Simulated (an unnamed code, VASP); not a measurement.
# One calculation of ZrO2, two programs

Contents of INCAR:

```
SYSTEM = ZrO2
  PREC = Accurate
  ENCUT = 600
  EDIFF = 1E-6
  ISMEAR = -1
  SIGMA = 0.01
  LREAL = .FALSE.
  LASPH = .TRUE.
  NELM = 120
  ALGO = Normal
  ISIF = 2
  LWAVE = .FALSE.
  LCHARG = .TRUE.
  GGA = PS
  LELF = .TRUE.
  LVHAR = .TRUE.
  NBANDS = 33
  GGA_COMPAT = .FALSE.
```

Contents of KPOINTS:

```
regular mesh
0
G
  6 6 4
  0 0 0
```

File POSCAR:

```
ZrO2
1.0
    3.5961000000      0.0000000000      0.0000000000
    0.0000000000      3.5961000000      0.0000000000
    0.0000000000      0.0000000000      5.0734600000
Zr O
2 4
Direct
    0.0000000000      0.0000000000      0.0000000000
    0.5000000000      0.5000000000      0.5000000000
    0.0000000000      0.5000000000      0.2030000000
    0.0000000000      0.5000000000      0.7030000000
    0.5000000000      0.0000000000      0.2970000000
    0.5000000000      0.0000000000      0.7970000000
```

Input for the unnamed code:

```yaml
crystal:
  lattice:
    - [3.5961, 0.0, 0.0]
    - [0.0, 3.5961, 0.0]
    - [0.0, 0.0, 5.07346]
  atoms:
    - { symbol: Zr, position: [0.0, 0.0, 0.0] }
    - { symbol: Zr, position: [0.5, 0.5, 0.5] }
    - { symbol: O, position: [0.0, 0.5, 0.203] }
    - { symbol: O, position: [0.0, 0.5, 0.703] }
    - { symbol: O, position: [0.5, 0.0, 0.297] }
    - { symbol: O, position: [0.5, 0.0, 0.797] }
kpoints:
  mp_grid: { grid: [6, 6, 4] }
  band_path:
    path:
      - [0.0, 0.0, 0.0]
      - [0.0, 0.5, 0.0]
      - [0.5, 0.5, 0.0]
      - [0.0, 0.0, 0.0]
      - [0.0, 0.0, 0.5]
      - [0.0, 0.5, 0.5]
      - [0.5, 0.5, 0.5]
      - [0.0, 0.0, 0.5]
      - [0.0, 0.5, 0.0]
    npoints: 5
scf:
  occupations: { method: fermi_dirac, width: 0.01 }
hamiltonian:
  xc: pbesol
  pseudopotentials: { kind: all_electron, lapw: { basis_error: 0.0005 } }
output:
  forces: true
  stress: true
  eigenvalues: true
```

Change from the starting cell: zz strain of -2 %.

Alike in both runs: task single point; functional PBEsol; k mesh 6 × 6 × 4; occupations fermi-dirac, width 0.01 eV; no spin polarisation.

|  | VASP | unnamed code |
| --- | --- | --- |
| version | VASP 6.6.1 | unnamed code |
| potentials or method | VASP PAW PBE potentials, release 64 (Zr_sv, O), cutoff 600 eV | all-electron LAPW, scalar-relativistic |

The unnamed code gave:

* gap on the k mesh at the Fermi level (eV): 3.76
* pressure (GPa): 2.7
* traceless stress, the component that is largest in VASP (GPa): 5.16
* rms of the force components (eV/Å): 0.042

**Question.** Which values does VASP return?

**Answer.** gap on the k mesh at the Fermi level (eV): 3.76; pressure (GPa): 3.0; traceless stress, the component that is largest in VASP (GPa): 5.05; rms of the force components (eV/Å): 0.055.

VASP's potentials were made for PBE, not for PBEsol. Atom by atom the forces differ by 0.013 eV/Å (rms over components). The unnamed code ran all-electron here, and VASP with PAW potentials.

Run times:

- unnamed code: 16 s of wall time on 2 threads of an Intel Xeon 6975P-C (Granite Rapids), started by `dft run input.yaml --threads 2 --pin off --max-ram 8192MiB --backend cpu --events-out ev --progress --plain --runs-dir out`.

Each run was timed once on a shared host, so it is rough. A run may also have computed things that aren't shown. The unnamed code was a development build.
